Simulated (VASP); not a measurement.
Set up this calculation in VASP 6.6.1, as the native input.

```yaml
Task: single point
Functional: PBE
Potentials_or_basis: VASP PAW PBE potentials, release 64 (H, Pb_d, N, O)
Cutoff: 520 eV
k_mesh: 6 × 5 × 4
Occupations: fermi-dirac, width 0.05 eV
Spin: no spin polarisation
Dipole_correction: no
Further_INCAR_settings: ALGO = Normal; EDIFF = 1e-07; NBANDS = 31
```

The structure of HPbNO4 lies in POSCAR:

```
HPbNO4
1.0
    3.8540400000      0.1438400000      0.0901200000
   -0.2532000000      5.5269800000      0.1647100000
   -0.4819700000     -1.9272000000      5.7202500000
H Pb N O
1 1 1 4
Direct
    0.1091300000      0.6571800000      0.5446300000
    0.6102900000      0.5212700000      0.1510000000
    0.9158000000      0.9626300000      0.9586700000
    0.0138400000      0.1363900000      0.8808400000
    0.7239800000      0.0105700000      0.1285800000
    0.0038900000      0.7373200000      0.8704300000
    0.1192700000      0.5932400000      0.3765100000
```

These files were run (other wordings do the same):

INCAR

```
PREC = Accurate
ENCUT = 520
EDIFF = 1E-7
ISMEAR = -1
SIGMA = 0.05
LREAL = F
LASPH = T
NELM = 100
ALGO = Normal
ISIF = 2
LWAVE = F
LCHARG = T
GGA = PE
LELF = T
LVHAR = T
NBANDS = 31
```

KPOINTS

```
regular mesh
0
Gamma
  6 5 4
```

Potentials or basis: VASP PAW PBE potentials, release 64 (H, Pb_d, N, O).

Launch:

```console
$ cat potpaw_PBE.64/H/POTCAR potpaw_PBE.64/Pb_d/POTCAR potpaw_PBE.64/N/POTCAR potpaw_PBE.64/O/POTCAR > POTCAR
$ mpirun -np 1 vasp_std > vasp.out
```

Results of the run:

| Property | Result |
| --- | --- |
| Pressure | 0.5 GPa |
| Largest force | 0.422 eV/Å |
| Band gap on the k mesh | 3.15 eV (least direct gap 3.22 eV) |

Caveat: the standard files for N, O and F lose accuracy on very short bonds; spin-orbit coupling is left out, which moves the levels of the heavy elements.

Wall time 2.4 min on 1 thread of AMD EPYC 9R45 96-Core Processor (Zen 5), with other jobs on the host, peak memory 0.35 GiB.
